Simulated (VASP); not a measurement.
Runs of VASP 6.6.1 on AlP. The structure is that of space group F-43m (No. 216), or close to it. The cells are those of the table. 

```tsv
level	potentials or basis	spin	cell	k mesh	cutoff (eV)	smearing	grid for exact exchange (PRECFOCK)	share of exact exchange	screening parameter	gap on the mesh (eV)	pressure (GPa)
RPBE+D3(BJ)	VASP PAW PBE potentials, release 64 (P, Al)	off	a = 3.880 Å, angles 60.0°, 2 atoms	8 × 8 × 8	500	methfessel-paxton 0.05 eV	-	-	-	1.69	-7.8
LDA	VASP PAW LDA potentials, release 64 (P, Al)	collinear	a = 3.854 Å, angles 60.0°, 2 atoms	8 × 8 × 8	500	fermi-dirac 0.01 eV	-	-	-	1.43	-0.8
RPBE+D3(BJ)	VASP PAW PBE potentials, release 64 (P, Al)	off	a = 3.776 Å, angles 60.0°, 2 atoms	8 × 8 × 8	500	methfessel-paxton 0.05 eV	-	-	-	1.51	(d)
RPBE+D3(BJ)	VASP PAW PBE potentials, release 64 (P, Al)	off	a = 3.829 Å, angles 60.0°, 2 atoms	8 × 8 × 8	500	methfessel-paxton 0.05 eV	-	-	-	1.60	(c)
RPBE+D3(BJ)	VASP PAW PBE potentials, release 64 (P, Al)	off	a = 3.930 Å, angles 60.0°, 2 atoms	8 × 8 × 8	500	methfessel-paxton 0.05 eV	-	-	-	1.77	-10.2
RPBE+D3(BJ)	VASP PAW PBE potentials, release 64 (P, Al)	off	a = 3.854 Å, angles 60.0°, 2 atoms	8 × 8 × 8	500	methfessel-paxton 0.05 eV	-	-	-	1.65	(b)
RPBE+D3(BJ)	VASP PAW PBE potentials, release 64 (P, Al)	off	a = 3.802 Å, angles 60.0°, 2 atoms	8 × 8 × 8	500	methfessel-paxton 0.05 eV	-	-	-	1.56	-3.2
RPBE+D3(BJ)	VASP PAW PBE potentials, release 64 (P, Al)	off	a = 3.905 Å, angles 60.0°, 2 atoms	8 × 8 × 8	500	methfessel-paxton 0.05 eV	-	-	-	1.73	-9.1
PBE-based screened hybrid with 25 % exact exchange	VASP PAW PBE potentials, release 64 (P, Al)	off	a = 4.038 Å, angles 60.0°, 2 atoms	5 × 5 × 5	400	gaussian 0.02 eV	Normal	0.25	0.3 1/Å	(a)	-8.8
```

Alike in all rows: task single point.

Problem. Estimate the missing entries.

Solution. (a) 2.52; (b) -6.5; (c) -4.9; (d) -1.3.

Caveats: the PAW data sets were made with another functional, which shifts forces and pressure a little (at least some runs); the cell stands under tension (at least some runs); the dispersion term is far too large for a dense solid, which distorts pressure and volume (at least some runs); an odd mesh through Γ misses points on the zone boundary, where band edges can lie (at least some runs).

Timing: 9 timed runs behind this (inputs of 2 atoms) needed 20 s to 5.7 min of wall time each (median 23 s), on one MPI rank of Intel Xeon 8259CL. Among them: RPBE+D3(BJ) single point (7 runs), 20 to 30 s each; LDA single point, 49 s. Launch command: `mpirun -np 1 vasp_std > vasp.out`. The times give a sense of scale, and aren't a controlled comparison. The hosts were shared with other jobs, which can slow a run.
